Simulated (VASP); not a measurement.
# GaN (P6_3mc) in VASP: further runs

The runs below take GaN through G0W0 quasiparticle levels, dielectric tensor, with PBE, r2SCAN.

Everything below comes from runs of VASP 6.6.1. Logs are shortened: lines on timing, memory, paths and dates and some standing lists are left out, and cuts for length are marked.

### 1 The cell of the first run

It takes space group P6_3mc (No. 186, hexagonal). The conventional cell has a = 3.088 Å, b = 3.088 Å, c = 5.028 Å, α = 90.00°, β = 90.00°, γ = 120.00°. Within 2.5 Å of Ga (site symmetry 3m) lie 4 N at 1.89 Å. N (site symmetry 3m) has 4 Ga at 1.89 Å within 2.5 Å.

### 2 G0W0 quasiparticle levels, PBE

POSCAR reads:

```
GaN
1.0
    3.0876548948      0.0000000000      0.0000000000
   -1.5438274474      2.6739875771      0.0000000000
    0.0000000000      0.0000000000      5.0281164724
Ga N
2 2
Direct
    0.3333333333      0.6666666667     -0.0007689437
    0.6666666667      0.3333333333      0.4992310563
    0.3333333333      0.6666666667      0.3757689437
    0.6666666667      0.3333333333      0.8757689437
```

INCAR.step1 reads:

```
SYSTEM = GaN
ALGO = Normal
EDIFF = 1E-8
ENCUT = 500
GGA = PE
ISMEAR = 0
LASPH = .True.
LCHARG = .False.
LREAL = .False.
LWAVE = .True.
NELM = 100
PREC = Accurate
SIGMA = 0.01
```

INCAR.step2 reads:

```
SYSTEM = GaN
ALGO = Exact
EDIFF = 1E-8
ENCUT = 500
GGA = PE
ISMEAR = 0
ISTART = 1
LASPH = .True.
LCHARG = .False.
LOPTICS = .True.
LREAL = .False.
LWAVE = .True.
NBANDS = 191
NELM = 1
PREC = Accurate
SIGMA = 0.01
```

INCAR.step3 reads:

```
SYSTEM = GaN
ALGO = EVGW0
EDIFF = 1E-8
ENCUT = 500
ENCUTGW = 150.0
GGA = PE
ISMEAR = 0
ISTART = 1
LASPH = .True.
LCHARG = .False.
LREAL = .False.
LWAVE = .False.
NBANDS = 191
NBANDSGW = 26
NELMGW = 1
NOMEGA = 96
OMEGAMAX = 30
PREC = Accurate
PRECFOCK = Fast
SIGMA = 0.01
```

KPOINTS reads:

```
k-points
0
Gamma
  6 6 4
  0 0 0
```

Potentials or basis: VASP PAW PBE potentials, release 64 (Ga_d_GW, N_GW).

Started as:

```
$ cat potpaw_PBE.64/Ga_d_GW/POTCAR potpaw_PBE.64/N_GW/POTCAR > POTCAR
$ cp INCAR.step1 INCAR
$ mpirun -np 1 vasp_std > vasp.out
$ cp INCAR.step2 INCAR
$ mpirun -np 1 vasp_std > vasp.out
$ cp INCAR.step3 INCAR
$ mpirun -np 1 vasp_std > vasp.out
```

OUTCAR:

```text
SYSTEM = GaN
   EDIFF = 1E-8
   ENCUT = 500
   ENCUTGW = 150.0
   GGA = PE
   ISMEAR = 0
   ISTART = 1
   LASPH = .True.
   LREAL = .False.
   NELMGW = 1
   PREC = Accurate
   PRECFOCK = Fast

 ion  position               nearest neighbor table
   1  0.333  0.667  0.999-   4 1.89   4 1.89   4 1.89   3 1.89
   2  0.667  0.333  0.499-   3 1.89   3 1.89   3 1.89   4 1.89
   3  0.333  0.667  0.376-   2 1.89   2 1.89   2 1.89   1 1.89
   4  0.667  0.333  0.876-   1 1.89   1 1.89   1 1.89   2 1.89

  LATTYP: Found a hexagonal cell.
 ALAT       =     3.0876548948
 C/A-ratio  =     1.6284580511

  Lattice vectors:

 A1 = (   3.0876548948,   0.0000000000,   0.0000000000)
 A2 = (  -1.5438274474,   2.6739875771,   0.0000000000)
 A3 = (   0.0000000000,   0.0000000000,   5.0281164724)

Analysis of symmetry for initial positions (statically):
=====================================================================
 Subroutine PRICEL returns:
 Original cell was already a primitive cell.

 Routine SETGRP: Setting up the symmetry group for a
 hexagonal supercell.

 Subroutine GETGRP returns: Found 12 space group operations
 (whereof  6 operations were pure point group operations)
 out of a pool of 24 trial point group operations.

The static configuration has the point symmetry C_3v.
 The point group associated with its full space group is C_6v.

Analysis of symmetry for dynamics (positions and initial velocities):
=====================================================================
 Subroutine PRICEL returns:
 Original cell was already a primitive cell.

 Routine SETGRP: Setting up the symmetry group for a
 hexagonal supercell.

 Subroutine GETGRP returns: Found 12 space group operations
 (whereof  6 operations were pure point group operations)
 out of a pool of 24 trial point group operations.

The dynamic configuration has the point symmetry C_3v.
 The point group associated with its full space group is C_6v.

 Subroutine INISYM returns: Found 12 space group operations
 (whereof  6 operations are pure point group operations),
 and found     1 'primitive' translations

----------------------------------------------------------------------------------------

                                     Primitive cell

  volume of cell :      41.5139

  direct lattice vectors                    reciprocal lattice vectors
     3.087654895  0.000000000  0.000000000     0.323870392  0.186986658  0.000000000
    -1.543827447  2.673987577  0.000000000     0.000000000  0.373973316  0.000000000
     0.000000000  0.000000000  5.028116472     0.000000000  0.000000000  0.198881630

  length of vectors
     3.087654895  3.087654895  5.028116472     0.373973316  0.373973316  0.198881630

  position of ions in fractional coordinates (direct lattice)
     0.333333333  0.666666667  0.999231056
     0.666666667  0.333333333  0.499231056
     0.333333333  0.666666667  0.375768944
     0.666666667  0.333333333  0.875768944

  ion indices of the primitive-cell ions
   primitive index   ion index
                 1           1
                 2           2
                 3           3
                 4           4

----------------------------------------------------------------------------------------

 KPOINTS: k-points

Automatic generation of k-mesh.
 Grid dimensions read from file:
 generate k-points for:    6    6    4

 Generating k-lattice:

  Cartesian coordinates                     Fractional coordinates (reciprocal lattice)
     0.053978399  0.031164443  0.000000000     0.166666667  0.000000000  0.000000000
     0.000000000  0.062328886  0.000000000     0.000000000  0.166666667  0.000000000
     0.000000000  0.000000000  0.049720408     0.000000000  0.000000000  0.250000000

  Length of vectors
     0.062328886  0.062328886  0.049720408

  Shift w.r.t. Gamma in fractional coordinates (k-lattice)
     0.000000000  0.000000000  0.000000000

 Subroutine IBZKPT returns following result:
 ===========================================

 Found     21 irreducible k-points:

 Following reciprocal coordinates:
            Coordinates               Weight
  0.000000  0.000000  0.000000      1.000000
  0.166667  0.000000  0.000000      6.000000
  0.333333 -0.000000  0.000000      6.000000
  0.500000  0.000000  0.000000      3.000000
  0.166667  0.166667  0.000000      6.000000
  0.333333  0.166667  0.000000     12.000000
[... 13 lines left out ...]
  0.333333  0.166667  0.500000     12.000000
  0.333333  0.333333  0.500000      2.000000
   k-points           NKPTS =     21   k-points in BZ     NKDIM =    144   number of bands    NBANDS=    191
   number of dos      NEDOS =    301   number of ions     NIONS =      4
   total plane-waves  NPLWV =  23040
   dimension x,y,z NGX =    24 NGY =   24 NGZ =   40
   dimension x,y,z NGXF=    48 NGYF=   48 NGZF=   80
   ions per type =               2   2
   NGX,Y,Z   is equivalent  to a cutoff of  12.92, 12.92, 13.23 a.u.
   NGXF,Y,Z  is equivalent  to a cutoff of  25.84, 25.84, 26.45 a.u.
 SYSTEM =  GaN
   PREC   = accura    normal or accurate (medium, high low for compatibility)
   ISTART =      1    job   : 0-new  1-cont  2-samecut
   ICHARG =      0    charge: 1-file 2-atom 10-const
   ISPIN  =      1    spin polarized calculation?
   LNONCOLLINEAR =      F non collinear calculations
   LSORBIT =      F    spin-orbit coupling
   LASPH  =      T    aspherical Exc in radial PAW
   ENCUT  =  500.0 eV  36.75 Ry    6.06 a.u.   5.63  5.63  9.17*2*pi/ulx,y,z
   NELM   =     60;   NELMIN=  2; NELMDL=  0     # of ELM steps
   EDIFF  = 0.1E-07   stopping-criterion for ELM
   LREAL  =      F    real-space projection
   EDIFFG = 0.1E-06   stopping-criterion for IOM
   NSW    =      0    number of steps for IOM
   IBRION =     -1    ionic relax: 0-MD 1-quasi-New 2-CG
   NFREE  =      0    steps in history (QN), initial steepest desc. (CG)
   ISIF   =      0    stress and relaxation
   ISYM   =      3    0-nonsym 1-usesym 2-fastsym
   POTIM  = 0.5000    time-step for ionic-motion
   TEBEG  =    0.0;   TEEND  =   0.0 temperature during run
   PSTRESS=    0.0 pullay stress
   NELECT =      36.0000    total number of electrons
   NUPDOWN=      -1.0000    fix difference up-down
   EMIN   =  10.00;   EMAX   =-10.00  energy-range for DOS
   EFERMI =   0.00;   METHOD = LEGACY
   ISMEAR =     0;   SIGMA  =   0.01  broadening in eV -4-tet -1-fermi 0-gaus
   EFERMI_NEDOS =   21; number of points for ismear=-14 and -15
   IALGO  =     38    algorithm
   IMIX   =      4    mixing-type and parameters
     AMIX     =   0.40;   BMIX     =  1.00
     AMIX_MAG =   1.60;   BMIX_MAG =  1.00
  volume/ion in A,a.u.               =      10.38        70.04
  Fermi-wavevector in a.u.,A,eV,Ry     =   1.561150  2.950145 33.159955  2.437188
  Thomas-Fermi vector in A             =   2.664257
   LORBIT       =      0    0 simple, 1 ext, 2 COOP (PROOUT), +10 PAW based schemes
   GGA     = PE    functional components
   LHFCALC =     T    Hartree Fock is set to
   PRECFOCK=fast      Normal, Fast or Accurate (Low or Medium for compatibility)
   ENCUT4O =  -1.0   cutoff for four orbital integrals eV
   NKREDX  =     1    reduce k-point grid by
   NKREDY  =     1    reduce k-point grid by
   NKREDZ  =     1    reduce k-point grid by
   AEXX    =    1.0000 exact exchange contribution
   HFSCREEN=    0.0000 screening length (either q_TF or 0.3 A-1)
   HFSCREENC=   0.0000 screening length for correlation (either q_TF or 0.3 A-1)
   ENCUTFOCK=  -1.0 apply spherical cutoff to Coloumb kernel
   IVDW    =     0    specifies the selected vdW correction
   LEPSILON=     F    determine dielectric tensor
   LRPA    =     F    only Hartree local field effects (RPA)
   LRPAFORCE           =     F    calculate RPA forces
   ENCUTGW             = 150.0    cutoff for response function in eV
   ENCUTGWSOFT         = 120.0    soft cutoff for Coulomb kernel in GW response function in eV
   ENCUTLF             =  -1.0    cutoff for local field effects
   NELMGW              =     1    number of iterations in solving QP/BSE equation
   NELMHF              =     1    number of iterations in the inner HF iteration
   NKREDLFX            =     1    NKREDLFY  =   1   NKREDLFZ  =   1
 non-spin polarized calculation
 Gauss-broadening in eV      SIGMA  =   0.01
  energy-cutoff  :      500.00
  volume of cell :       41.51
 maximum number of plane-waves:      1087
 NGX is ok and might be reduce to    24
   NGX = 11   NGY = 11   NGZ = 19
 maximum number of plane-waves:       186
 NGX is ok and might be reduce to    14

 QP shifts <psi_nk| G(iteration)W_0 |psi_nk>: iteration 1
 for sc-GW calculations column KS-energies equals QP-energies in previous step
 and V_xc(KS)=  KS-energies - (<T + V_ion + V_H > + <T+V_H+V_ion>^1  + <V_x>^1)

 k-point   1 :       0.0000    0.0000    0.0000
  band No.  KS-energies  QP-energies   sigma(KS)   V_xc(KS)     V^pw_x(r,r')   Z            occupation Imag(sigma)

      1     -10.6350     -11.9134     -16.8386     -14.9763     -24.9025       0.6864       2.0000       1.0678
      2      -9.4266     -11.2518     -20.5056     -17.9471     -29.0510       0.7134       2.0000       0.7307
      3      -7.4012     -10.3863     -25.4513     -21.4270     -34.6957       0.7418       2.0000       0.1949
      4      -7.3830     -10.3602     -25.4568     -21.4422     -34.7007       0.7416       2.0000       0.1949
      5      -7.3830     -10.3602     -25.4568     -21.4422     -34.7007       0.7416       2.0000       0.1949
      6      -7.3011     -10.3080     -25.5580     -21.5173     -34.7993       0.7441       2.0000       0.1883
[... 18 lines left out ...]
     25      18.6337      19.5367     -11.3328     -12.4702      -5.8193       0.7939       0.0000      -0.1563
     26      18.6337      19.5367     -11.3328     -12.4702      -5.8193       0.7939       0.0000      -0.1563

 k-point   2 :       0.1667    0.0000    0.0000
  band No.  KS-energies  QP-energies   sigma(KS)   V_xc(KS)     V^pw_x(r,r')   Z            occupation Imag(sigma)

      1     -10.3300     -11.6571     -17.2639     -15.3545     -25.3351       0.6950       2.0000       1.0382
      2      -9.3408     -11.2200     -20.8488     -18.2197     -29.4538       0.7148       2.0000       0.7008
      3      -7.3652     -10.3462     -25.4234     -21.4075     -34.6546       0.7423       2.0000       0.1971
      4      -7.3374     -10.3245     -25.5149     -21.4918     -34.7660       0.7425       2.0000       0.1940
      5      -7.3072     -10.2543     -25.1947     -21.2296     -34.3596       0.7432       2.0000       0.2091
      6      -7.2543     -10.2580     -25.5007     -21.4693     -34.7229       0.7450       2.0000       0.1923
[... 558 lines left out ...]
     25      19.3200      20.1050     -11.2379     -12.2354      -5.5122       0.7870       0.0000      -0.2131
     26      19.3200      20.1050     -11.2379     -12.2354      -5.5122       0.7870       0.0000      -0.2131

 k-point  21 :       0.3333    0.3333    0.5000
  band No.  KS-energies  QP-energies   sigma(KS)   V_xc(KS)     V^pw_x(r,r')   Z            occupation Imag(sigma)

      1      -9.1917     -11.1497     -21.3250     -18.6079     -30.0012       0.7206       2.0000       0.6639
      2      -9.1917     -11.1497     -21.3250     -18.6079     -30.0012       0.7206       2.0000       0.6639
      3      -7.2329     -10.2531     -25.5038     -21.4545     -34.7122       0.7459       2.0000       0.1848
      4      -7.2329     -10.2531     -25.5038     -21.4545     -34.7122       0.7459       2.0000       0.1848
      5      -7.2072     -10.2371     -25.5939     -21.5330     -34.8249       0.7461       2.0000       0.1841
      6      -7.2072     -10.2371     -25.5939     -21.5330     -34.8249       0.7461       2.0000       0.1841
[... 18 lines left out ...]
     25      20.6776      21.2559     -10.3829     -11.1076      -4.8549       0.7981       0.0000      -0.2262
     26      20.6776      21.2559     -10.3829     -11.1076      -4.8549       0.7981       0.0000      -0.2262
```

Wall time 81 min (1 thread of AMD EPYC 7R13, shared host); peak memory 0.98 GiB.

What came out:

* Quasiparticle gap: 3.90 eV
* Least direct quasiparticle gap: 3.90 eV
* Band gap of the starting levels on the mesh: 2.56 eV
* Least direct gap of the starting levels on the mesh: 2.56 eV

Caveat: the k points lie up to 0.39 Å⁻¹ apart; bands, screening cutoff and mesh are small and nothing is extrapolated, so the quasiparticle values aren't converged.

(Part 1 of 2 ends here.)
